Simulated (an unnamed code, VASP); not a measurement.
BP in VASP and in the unnamed code

File INCAR:

```
ALGO = Normal ; EDIFF = 1E-6
ENCUT = 500 ; GGA_COMPAT = False
ISIF = 2 ; ISMEAR = 0
LASPH = True ; LCHARG = False
LREAL = False ; LWAVE = False
NBANDS = 11 ; NELM = 120
PREC = Accurate ; SIGMA = 0.01
```

The input KPOINTS:

```
k-points
0
Gamma
  8 8 8
```

Contents of POSCAR:

```
BP
1.0
    0.0000000000      2.2453766344      2.2453766344
    2.2453766344      0.0000000000      2.2453766344
    2.2453766344      2.2453766344      0.0000000000
B P
1 1
Direct
    0.0000000000      0.0000000000      0.0000000000
    0.2500000000      0.2500000000      0.2500000000
```

Input for the unnamed code:

```yaml
crystal:
  lattice:
    - [0.0, 2.2453766344, 2.2453766344]
    - [2.2453766344, 0.0, 2.2453766344]
    - [2.2453766344, 2.2453766344, 0.0]
  atoms:
    - { symbol: B, position: [0.0, 0.0, 0.0] }
    - { symbol: P, position: [0.25, 0.25, 0.25] }
basis:
  ecutwfc: 420
kpoints:
  mp_grid: { grid: [8, 8, 8] }
  band_path:
    path:
      - [0.0, 0.0, 0.0]
      - [0.0, 0.0, 0.0]
      - [0.4161059166, 0.4161059166, 0.0]
      - [0.5, 0.5, 0.5]
      - [0.0042883535, 0.0042883535, 0.0]
      - [-0.0042883535, -0.0042883535, 0.0]
      - [0.0049517641, 0.0049517641, 0.0049517641]
      - [-0.0049517641, -0.0049517641, -0.0049517641]
      - [0.0042883535, 0.0042883535, 0.0]
      - [-0.0042883535, -0.0042883535, 0.0]
      - [0.4203942701, 0.4203942701, 0.0]
      - [0.4118175631, 0.4118175631, 0.0]
      - [0.4161059166, 0.4203942701, 0.0042883535]
      - [0.4161059166, 0.4118175631, -0.0042883535]
      - [0.5049517641, 0.5049517641, 0.5049517641]
      - [0.4950482359, 0.4950482359, 0.4950482359]
      - [0.4969676762, 0.5030323238, 0.5]
      - [0.5030323238, 0.4969676762, 0.5]
    npoints: 1
hamiltonian:
  xc: lda
  pseudopotentials: { kind: paw, paw: { folder: soft_1 } }
scf:
  occupations: { method: fixed }
  n_extra_bands: 5
output:
  forces: true
  stress: true
  eigenvalues: true
```

Alike in both runs: task single point; functional LDA; k mesh 8 × 8 × 8; no spin polarisation.

```csv
,VASP,unnamed code
version,VASP 6.6.1,unnamed code
potentials or method,"VASP PAW LDA potentials, release 64 (B, P), cutoff 500 eV","scalar-relativistic, plane waves, PAW"
occupations,"gaussian, width 0.01 eV",fixed
valence electrons in the cell,8,8
```

|  | VASP | unnamed code | unnamed code less VASP |
| --- | --- | --- | --- |
| gap on the k mesh at the Fermi level (eV) | 1.18 | 1.18 | -0.001 |
| least direct gap on the mesh (eV) | 3.43 | 3.43 | -0.003 |
| pressure (GPa) | -0.1 | 0.0 | +0.12 |

LDA's correlation is that of Perdew and Zunger in VASP and of Perdew and Wang (1992) in the unnamed code.

How long it took:

- unnamed code: 0.29 s of wall time on 4 threads of an Intel Xeon 6975P-C (Granite Rapids), started by `dft run input.yaml --threads 4 --pin off --max-ram 10240MiB --backend cpu --events-out ev --progress --plain --runs-dir out`.

Each time is that of a single run on a shared host, so it is rough. A run may also have computed things that aren't shown. The unnamed code was a development build. These times show the scale of the cost.
